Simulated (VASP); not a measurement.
**CdTe: single point with r2SCAN**

Crystal: CdTe.

```xyz
8
Lattice="-3.1702 3.2871 6.5268 2.9254 -3.3284 6.4251 3.0908 3.3508 -0.0715" Properties=species:S:1:pos:R:3 pbc="T T T"
Te    1.4668    2.0034    1.7309
Te    4.3167    1.6983    4.7135
Te    1.3126    5.1169    4.5386
Te    1.1634    1.8849    7.9824
Cd    5.8123    0.0826    6.4852
Cd   -0.2310    3.1888    9.6838
Cd   -0.2235    3.1896    3.3619
Cd    0.0816    0.3520    6.5382
```

* Program: VASP 6.6.1
* Task: single point
* Functional: r2SCAN
* Potentials or basis: VASP PAW PBE potentials, release 64 (Te, Cd)
* Cutoff: 520 eV
* k mesh: 3 × 3 × 4, shifted
* Occupations: methfessel-paxton, width 0.1364 eV
* Spin: no spin polarisation

| Quantity | Value |
| --- | --- |
| Pressure | 6.1 GPa |
| Largest force | 4.876 eV/Å |
| Band gap on the k mesh | 1.97 eV, direct |

Forces in eV/Å, atoms in the order of the input:
```
Te  -0.102 -1.823 -0.473
Te   0.219  0.544  0.582
Te  -1.730 -1.192  2.728
Te   3.506  1.880  1.485
Cd   1.057  0.788 -0.864
Cd  -1.260  0.712  0.802
Cd   0.779  2.094 -1.319
Cd  -2.469 -3.003 -2.942
```

Stress tensor (GPa, compression positive):
```
 6.22  3.34 -1.02
 3.34  5.65  2.31
-1.02  2.31  6.30
```

Levels at points of the mesh, in eV from the valence-band top:
| k point | band 34 | band 35 | band 36 | band 37 | band 38 | band 39 |
| --- | --- | --- | --- | --- | --- | --- |
| (0.50, 0.50, 0.00) | -0.89 | -0.81 | -0.63 | 3.04 | 3.15 | 3.39 |
| (0.50, 0.50, 0.50) | -1.06 | -0.68 | -0.38 | 2.12 | 2.15 | 2.52 |

It took 8.4 min on 1 thread of AMD EPYC 9R45 96-Core Processor (Zen 5), with other jobs on the host, peak memory 0.43 GiB.

Caveat: the PAW data sets were made with another functional, which shifts forces and pressure a little; spin-orbit coupling is left out, which moves the levels of the heavy elements. r2SCAN opens gaps a little over a GGA but as a rule still falls short of measured ones.
